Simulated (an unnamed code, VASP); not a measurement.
# Two plane-wave programs on PtS2

```
S Pt
1.0
     3.49003    0.00000    0.00000
    -1.74501    3.02245    0.00000
     0.00000    0.00000   24.08000
S Pt
2 1
Direct
  0.33333 0.66667 0.58650
  0.00000 0.00000 0.68864
  0.66667 0.33333 0.63759
```

Alike in both runs: task single point; functional LDA; k mesh 12 × 12 × 1; occupations gaussian, width 0.04 eV; no spin polarisation.

|  | VASP | unnamed code |
| --- | --- | --- |
| version | VASP 6.6.1 | unnamed code |
| potentials or method | VASP PAW LDA potentials, release 64 (S, Pt), cutoff 400 eV | scalar-relativistic, plane waves, PAW |
| valence electrons in the cell | 22 | 30 |

```csv
,VASP,unnamed code,unnamed code less VASP
gap on the k mesh at the Fermi level (eV),1.81,1.80,-0.006
least direct gap on the mesh (eV),1.98,1.97,-0.006
rms of the force components (eV/Å),0.024,0.024,+0.0006
```

The unnamed code warns that its potentials were made for another functional, while VASP's fit it. LDA's correlation is that of Perdew and Zunger in VASP and of Perdew and Wang (1992) in the unnamed code. VASP's potentials hold 22 valence electrons a cell and the unnamed code's 30, so a difference there can come from the potentials and not from the codes. The unnamed code's warnings: xc potential rough in thin density.

Spin-orbit coupling is off throughout.

Run times:

- unnamed code: 4.3 s of wall time on 2 threads of an Intel Xeon 6975P-C (Granite Rapids), started by `dft run input.yaml --threads 2 --pin off --max-ram 5120MiB --backend cpu --events-out ev --progress --plain --runs-dir out`.

Each run was timed once on a shared host, so it is rough. A time includes anything else that the run computed. The unnamed code was a development build.
